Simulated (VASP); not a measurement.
# BaTiO3 (Amm2) in VASP: further runs

The runs below take BaTiO3 through single point, with PBEsol.

All numbers are computed with VASP 6.6.1; they aren't measurements. Logs are shortened: lines on timing, memory, paths and dates and some standing lists are left out, and cuts for length are marked.

### 1 The cell of the first run

The structure is orthorhombic, space group Amm2 (No. 38). The conventional cell has a = 3.950 Å, b = 5.658 Å, c = 5.679 Å, α = 90.00°, β = 90.00°, γ = 90.00°. Ba (site symmetry mm2) has 12 O at 2.78 to 2.90 Å and 8 Ti at 3.42 to 3.50 Å within 3.7 Å. Ti (site symmetry mm2) has 6 O at 1.91 to 2.10 Å within 2.5 Å. O (site symmetry m) has 2 Ti at 1.91 to 2.10 Å within 2.5 Å. Within 2.6 Å of O (site symmetry mm2) lie 2 Ti at 1.98 Å.

### 2 Single point, PBEsol (atoms moved along the polar distortion)

Contents of INCAR:

```
  PREC = Accurate
  ENCUT = 600
  EDIFF = 1E-6
  ISMEAR = 0
  SIGMA = 0.01
  LREAL = False
  LASPH = True
  NELM = 120
  ALGO = Normal
  ISIF = 2
  LWAVE = False
  LCHARG = False
  GGA = PS
  NBANDS = 28
  GGA_COMPAT = False
```

Contents of KPOINTS:

```
regular mesh
0
Gamma
  10 10 10
```

Contents of POSCAR:

```
BaTiO3
1.0
    3.9499389974      0.0000000000      0.0000000000
    0.0000000000      2.8289602217      2.8392882712
    0.0000000000     -2.8289602217      2.8392882712
Ba Ti O
1 1 3
Direct
    0.0000000000      0.0014078030      0.0014078030
    0.5000000000      0.5103410596      0.5103410596
    0.5000000000      0.9857652502      0.4920138617
    0.5000000000      0.4920138617      0.9857652502
    0.0000000000      0.4903720255      0.4903720255
```

Potentials or basis: VASP PAW PBE potentials, release 64 (Ba_sv, Ti_sv, O).

Started as:

```bash
$ cat potpaw_PBE.64/Ba_sv/POTCAR potpaw_PBE.64/Ti_sv/POTCAR potpaw_PBE.64/O/POTCAR > POTCAR
$ mpirun -np 1 vasp_std > vasp.out
```

OUTCAR:

```text
PREC = Accurate
   ENCUT = 600
   EDIFF = 1E-6
   ISMEAR = 0
   LREAL = False
   LASPH = True
   NELM = 120
   ISIF = 2
   GGA = PS

 ion  position               nearest neighbor table
   1  0.000  0.001  0.001-   5 2.78   4 2.79   3 2.79   3 2.79   4 2.79   5 2.83   5 2.83   4 2.84
                             3 2.84   3 2.84   4 2.84   5 2.90   2 3.42   2 3.42   2 3.45   2 3.45
   2  0.500  0.510  0.510-   3 1.91   4 1.91   5 1.98   5 1.98   3 2.10   4 2.10   1 3.42   1 3.42
                             1 3.45   1 3.45   1 3.45   1 3.45   1 3.50   1 3.50
   3  0.500  0.986  0.492-   2 1.91   2 2.10   1 2.79   1 2.79   1 2.84   1 2.84
   4  0.500  0.492  0.986-   2 1.91   2 2.10   1 2.79   1 2.79   1 2.84   1 2.84
   5  0.000  0.490  0.490-   2 1.98   2 1.98   1 2.78   1 2.83   1 2.83   1 2.90

  LATTYP: Found a base centered orthorhombic cell.
 ALAT       =     5.6579204434
 B/A-ratio  =     1.0036508288
 C/A-ratio  =     0.6981255811

  Lattice vectors:

 A1 = (   0.0000000000,   2.8289602217,  -2.8392882712)
 A2 = (   0.0000000000,   2.8289602217,   2.8392882712)
 A3 = (   3.9499389974,   0.0000000000,   0.0000000000)

Analysis of symmetry for initial positions (statically):
=====================================================================
 Subroutine PRICEL returns:
 Original cell was already a primitive cell.

 Routine SETGRP: Setting up the symmetry group for a
 base centered orthorhombic supercell.

 Subroutine GETGRP returns: Found  4 space group operations
 (whereof  4 operations were pure point group operations)
 out of a pool of  8 trial point group operations.

The static configuration has the point symmetry C_2v.

Analysis of symmetry for dynamics (positions and initial velocities):
=====================================================================
 Subroutine PRICEL returns:
 Original cell was already a primitive cell.

 Routine SETGRP: Setting up the symmetry group for a
 base centered orthorhombic supercell.

 Subroutine GETGRP returns: Found  4 space group operations
 (whereof  4 operations were pure point group operations)
 out of a pool of  8 trial point group operations.

The dynamic configuration has the point symmetry C_2v.

 Subroutine INISYM returns: Found  4 space group operations
 (whereof  4 operations are pure point group operations),
 and found     1 'primitive' translations

----------------------------------------------------------------------------------------
[... 95 lines left out ...]
   LSORBIT =      F    spin-orbit coupling
   LASPH  =      T    aspherical Exc in radial PAW
   ENCUT  =  600.0 eV  44.10 Ry    6.64 a.u.   7.89  8.01  8.01*2*pi/ulx,y,z
   NELM   =    120;   NELMIN=  2; NELMDL= -5     # of ELM steps
   EDIFF  = 0.1E-05   stopping-criterion for ELM
   LREAL  =      F    real-space projection
   EDIFFG = 0.1E-04   stopping-criterion for IOM
   NSW    =      0    number of steps for IOM
   IBRION =     -1    ionic relax: 0-MD 1-quasi-New 2-CG
   NFREE  =      0    steps in history (QN), initial steepest desc. (CG)
   ISIF   =      2    stress and relaxation
   ISYM   =      2    0-nonsym 1-usesym 2-fastsym
   POTIM  = 0.5000    time-step for ionic-motion
   TEBEG  =    0.0;   TEEND  =   0.0 temperature during run
   PSTRESS=    0.0 pullay stress
   NELECT =      40.0000    total number of electrons
   NUPDOWN=      -1.0000    fix difference up-down
   EMIN   =  10.00;   EMAX   =-10.00  energy-range for DOS
   EFERMI =   0.00;   METHOD = LEGACY
   ISMEAR =     0;   SIGMA  =   0.01  broadening in eV -4-tet -1-fermi 0-gaus
   EFERMI_NEDOS =   21; number of points for ismear=-14 and -15
   IALGO  =     38    algorithm
   IMIX   =      4    mixing-type and parameters
     AMIX     =   0.40;   BMIX     =  1.00
     AMIX_MAG =   1.60;   BMIX_MAG =  1.00
  volume/ion in A,a.u.               =      12.69        85.64
  Fermi-wavevector in a.u.,A,eV,Ry     =   1.403705  2.652618 26.808762  1.970388
  Thomas-Fermi vector in A             =   2.526340
   LORBIT       =      0    0 simple, 1 ext, 2 COOP (PROOUT), +10 PAW based schemes
   GGA     = PS    functional components
   LHFCALC =     F    Hartree Fock is set to
   AEXX    =    0.0000 exact exchange contribution
   IVDW    =     0    specifies the selected vdW correction
   LEPSILON=     F    determine dielectric tensor
   LRPA    =     F    only Hartree local field effects (RPA)
 non-spin polarized calculation
 Gauss-broadening in eV      SIGMA  =   0.01
  energy-cutoff  :      600.00
  volume of cell :       63.45
 maximum number of plane-waves:      2160
 NGX is ok and might be reduce to    32

 number of electron      39.9999993 magnetization

 Free energy of the ion-electron system (eV)
  ---------------------------------------------------
  ext. energy  EPLUGINS =         0.00000000
  ---------------------------------------------------
  free energy    TOTEN  =       -42.00304881 eV

  energy without entropy =      -42.00304881  energy(sigma->0) =      -42.00304881

 E-fermi :   3.8202     XC(G=0): -11.5659

 val. band max:        3.7713897214   @ k =   0.5000   0.5000   0.5000
 cond. band min:       5.6784923251   @ k =   0.0000   0.0000   0.0000
 fundamental gap:      1.9071026037
 Fermi energy:         3.8202023625

 k-point     1 :       0.0000    0.0000    0.0000
  band No.  band energies     occupation
      1     -52.4418      2.00000
      2     -28.7963      2.00000
      3     -28.7934      2.00000
      4     -28.7780      2.00000
      5     -20.9804      2.00000
      6     -13.0690      2.00000
[... 733 lines left out ...]
     27      12.1326      0.00000
     28      12.9620      0.00000

 [... further k-points ...]
[... 5 lines left out ...]
  --------------------------------------------------------------------------------------
  -------------------------------------------------------------------------------------
  Total        0.6041971      0.0751829     -0.0911269      0.0000000      0.0000000      0.0000000
  in kB       15.2557132      1.8983345     -2.3009152      0.0000000      0.0000000      0.0000000
  external PRESSURE =       4.9510442 kB  Pullay stress =       0.0000000 kB

 VOLUME and BASIS-vectors are now :
 -----------------------------------------------------------------------------
  energy-cutoff  :      600.00
  volume of cell :       63.45
      direct lattice vectors                 reciprocal lattice vectors
     3.949938997  0.000000000  0.000000000     0.253168467  0.000000000  0.000000000
     0.000000000  2.828960222  2.839288271     0.000000000  0.176743383  0.176100470
     0.000000000 -2.828960222  2.839288271     0.000000000 -0.176743383  0.176100470

 POSITION                                       TOTAL-FORCE (eV/Angst)
 -----------------------------------------------------------------------------------
      0.00000      0.00000      0.00799         0.000000      0.000000     -0.030153
      1.97497      0.00000      2.89801         0.000000      0.000000      0.208550
      1.97497      1.39680      4.19584         0.000000     -0.082442     -0.085059
      1.97497     -1.39680      4.19584         0.000000      0.082442     -0.085059
      0.00000      0.00000      2.78462         0.000000      0.000000     -0.008280
 -----------------------------------------------------------------------------------
    total drift:                                0.000000      0.000001     -0.000256

  FREE ENERGIE OF THE ION-ELECTRON SYSTEM (eV)
  ---------------------------------------------------
  free  energy   TOTEN  =       -42.0030488064 eV

  energy  without entropy=      -42.0030488064  energy(sigma->0) =      -42.00304881
```

OSZICAR:

```text
N       E                     dE             d eps       ncg     rms          rms(c)
DAV:   1     0.463461449528E+03    0.46346E+03   -0.22623E+04 10416   0.172E+03
DAV:   2    -0.176041924345E+00   -0.46364E+03   -0.44092E+03 11640   0.455E+02
DAV:   3    -0.496063298061E+02   -0.49430E+02   -0.48888E+02 14324   0.143E+02
DAV:   4    -0.520786652900E+02   -0.24723E+01   -0.24669E+01 15868   0.275E+01
DAV:   5    -0.521459075543E+02   -0.67242E-01   -0.67227E-01 14000   0.366E+00    0.232E+01
DAV:   6    -0.422198337686E+02    0.99261E+01   -0.52170E+01 15024   0.663E+01    0.983E+00
DAV:   7    -0.421606394388E+02    0.59194E-01   -0.91710E+00 14064   0.219E+01    0.697E+00
DAV:   8    -0.419963503521E+02    0.16429E+00   -0.86049E-01 12584   0.874E+00    0.274E+00
DAV:   9    -0.420223723015E+02   -0.26022E-01   -0.20947E-01 14260   0.300E+00    0.128E+00
DAV:  10    -0.420035004850E+02    0.18872E-01   -0.10612E-01 12520   0.333E+00    0.254E-01
DAV:  11    -0.420031181355E+02    0.38235E-03   -0.37134E-03 12968   0.487E-01    0.558E-02
DAV:  12    -0.420030691701E+02    0.48965E-04   -0.20688E-04 13160   0.111E-01    0.374E-02
DAV:  13    -0.420030533080E+02    0.15862E-04   -0.22456E-04 12952   0.158E-01    0.253E-02
DAV:  14    -0.420030487706E+02    0.45374E-05   -0.36769E-05 13304   0.496E-02    0.531E-03
DAV:  15    -0.420030488064E+02   -0.35829E-07   -0.32105E-06 10980   0.148E-02
   1 F= -.42003049E+02 E0= -.42003049E+02  d E =-.254002E-15
```

stdout:

```text
POSCAR found type information on POSCAR BaTiO
 POSCAR found :  3 types and       5 ions
 scaLAPACK will be used
 -----------------------------------------------------------------------------
|                                                                             |
|                                                                             |
|     You enforced a specific xc type in the INCAR file but a different       |
|     I HOPE YOU KNOW WHAT YOU ARE DOING!                                     |
|                                                                             |
 -----------------------------------------------------------------------------

 LDA part: xc-table for (Slater+PW92), standard interpolation
 POSCAR, INCAR and KPOINTS ok, starting setup
 FFT: planning ... GRIDC
 FFT: planning ... GRID_SOFT
 FFT: planning ... GRID
 WAVECAR not read
 entering main loop
```

Wall time 6.5 min (1 thread of Oxide Virtual Turin-like, shared host); peak memory 0.45 GiB.

What came out:

```yaml
Free_energy: -42.0030 eV
Pressure: 0.5 GPa
Largest_force: 0.209 eV/Å
Band_gap_on_the_k_mesh: 1.91 eV (least direct gap 2.16 eV)
```

Forces in eV/Å, atoms in the order of the input:
```
Ba   0.000  0.000 -0.030
Ti   0.000  0.000  0.209
O    0.000 -0.082 -0.085
O    0.000  0.082 -0.085
O    0.000  0.000 -0.008
```

Caveat: the cell differs from its parent crystal (atoms moved along the polar distortion); the PAW data sets were made with another functional, which shifts forces and pressure a little; spin-orbit coupling is left out, which moves the levels of the heavy elements. A k mesh can miss the band edges.

### 3 Single point, PBEsol (atoms moved along the polar distortion)

Contents of INCAR:

```
ALGO = Normal
EDIFF = 1E-6
ENCUT = 600
GGA = PS
GGA_COMPAT = False
ISIF = 2
ISMEAR = 0
LASPH = True
LCHARG = False
LREAL = False
LWAVE = False
NBANDS = 28
NELM = 120
PREC = Accurate
SIGMA = 0.01
```

Contents of KPOINTS:

```
k-points
0
Gamma
  10 10 10
```

Contents of POSCAR:

```
BaTiO3
1.0
    3.9499389974      0.0000000000      0.0000000000
    0.0000000000      2.8289602217      2.8392882712
    0.0000000000     -2.8289602217      2.8392882712
Ba Ti O
1 1 3
Direct
    0.0000000000      0.0002447024      0.0002447024
    0.5000000000      0.5072636897      0.5072636897
    0.5000000000      0.9879541251      0.4928637485
    0.5000000000      0.4928637485      0.9879541251
    0.0000000000      0.4915737343      0.4915737343
```

Potentials or basis: VASP PAW PBE potentials, release 64 (Ba_sv, Ti_sv, O).

Started as:

```bash
$ cat potpaw_PBE.64/Ba_sv/POTCAR potpaw_PBE.64/Ti_sv/POTCAR potpaw_PBE.64/O/POTCAR > POTCAR
$ mpirun -np 1 vasp_std > vasp.out
```

It took 8.4 min on 1 thread of Oxide Virtual Turin-like, shared host; peak memory 0.45 GiB.

Results (log left out):

| Property | Result |
| --- | --- |
| Free energy | -41.9968 eV |
| Pressure | 0.1 GPa |
| Largest force | 0.242 eV/Å |
| Band gap on the k mesh | 1.84 eV (least direct gap 2.05 eV) |

Forces in eV/Å, atoms in the order of the input:
```
Ba   0.000  0.000 -0.025
Ti   0.000  0.000  0.242
O    0.000 -0.093 -0.102
O    0.000  0.093 -0.102
O    0.000  0.000 -0.014
```

Stress tensor (GPa, compression positive):
```
 1.46  0.00  0.00
 0.00 -0.35  0.00
 0.00  0.00 -0.95
```

Levels at points of the mesh, in eV from the valence-band top:
| k point | band 16 | band 17 | band 18 | band 19 | band 20 | band 21 | band 22 | band 23 | band 24 | band 25 |
| --- | --- | --- | --- | --- | --- | --- | --- | --- | --- | --- |
| (0.00, 0.00, 0.00) | -1.18 | -1.15 | -0.27 | -0.25 | -0.21 | 1.84 | 1.92 | 1.92 | 4.11 | 4.17 |
| (0.50, 0.00, 0.00) | -2.10 | -1.89 | -1.82 | -0.88 | -0.81 | 2.08 | 3.65 | 3.69 | 4.10 | 6.09 |
| (0.00, 0.50, 0.00) | -2.01 | -1.85 | -1.78 | -0.80 | -0.74 | 2.03 | 3.58 | 3.58 | 4.15 | 6.09 |
| (0.50, 0.50, 0.00) | -2.82 | -1.74 | -0.87 | -0.86 | -0.09 | 3.59 | 3.69 | 4.04 | 4.86 | 7.82 |
| (0.00, 0.50, 0.50) | -2.74 | -1.72 | -0.95 | -0.93 | -0.16 | 3.58 | 3.60 | 3.97 | 5.04 | 7.75 |
| (0.50, 0.50, 0.50) | -2.46 | -2.35 | -0.07 | 0.00 | 0.00 | 4.25 | 4.29 | 4.32 | 6.61 | 6.64 |

Caveat: the cell differs from its parent crystal (atoms moved along the polar distortion); the PAW data sets were made with another functional, which shifts forces and pressure a little; spin-orbit coupling is left out, which moves the levels of the heavy elements.

(Part 1 of 2 ends here.)
